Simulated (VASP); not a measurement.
Here is a VASP 6.6.1 calculation.

INCAR

```
ALGO     = Normal         # electronic algorithm
DIPOL    = 0.5 0.5 0.621
EDIFF    = 1E-6           # SCF threshold, eV
ENCUT    = 400            # plane-wave cutoff, eV
GGA      = PS             # functional
GGA_COMPAT= F            
IDIPOL   = 3            
ISIF     = 2              # what is computed and relaxed
ISMEAR   = 0              # smearing method
LASPH    = T              # aspherical terms in the spheres
LCHARG   = T              # write CHGCAR
LDIPOL   = T            
LELF     = T              # ELF
LREAL    = F              # projectors in reciprocal space
LVACPOTAV= T            
LVHAR    = T            
LWAVE    = F              # write WAVECAR
NBANDS   = 18             # bands
NELM     = 120            # most SCF steps
NELMDL   = -8           
PREC     = Accurate       # precision mode
SIGMA    = 0.04           # smearing width, eV
```

KPOINTS

```
k-points
0
Gamma
  12 9 1
```

The input POSCAR:

```
P
1.0
    3.2326251523      0.0000000000      0.0000000000
    0.0000000000      4.5060835456      0.0000000000
    0.0000000000      0.0000000000     23.7609611516
P
4
Direct
    0.5000000000      0.5873835857      0.5761586606
    0.0000000000      0.9126164143      0.5761586606
    0.0000000000      0.0864298496      0.6661918197
    0.5000000000      0.4135701504      0.6661918197
```

Potentials or basis: VASP PAW PBE potentials, release 64 (P).

Run with:

```console
$ cat potpaw_PBE.64/P/POTCAR > POTCAR
$ mpirun -np 1 vasp_std > vasp.out
```

Q: Estimate the largest force.

A: 0.450 eV/Å.

Q: Estimate the band gap on the k mesh.

A: 0.47 eV (least direct gap 0.48 eV).

Forces in eV/Å, atoms in the order of the input:
```
P    0.000 -0.369  0.257
P    0.000  0.369  0.257
P    0.000 -0.254 -0.257
P    0.000  0.254 -0.257
```

Caveat: the PAW data sets were made with another functional, which shifts forces and pressure a little.

The PBEsol single point behind this (4 atoms in its input) took 3 min of wall time on one MPI rank of Intel Xeon 8481C. The host was shared with other jobs, which can slow a run.
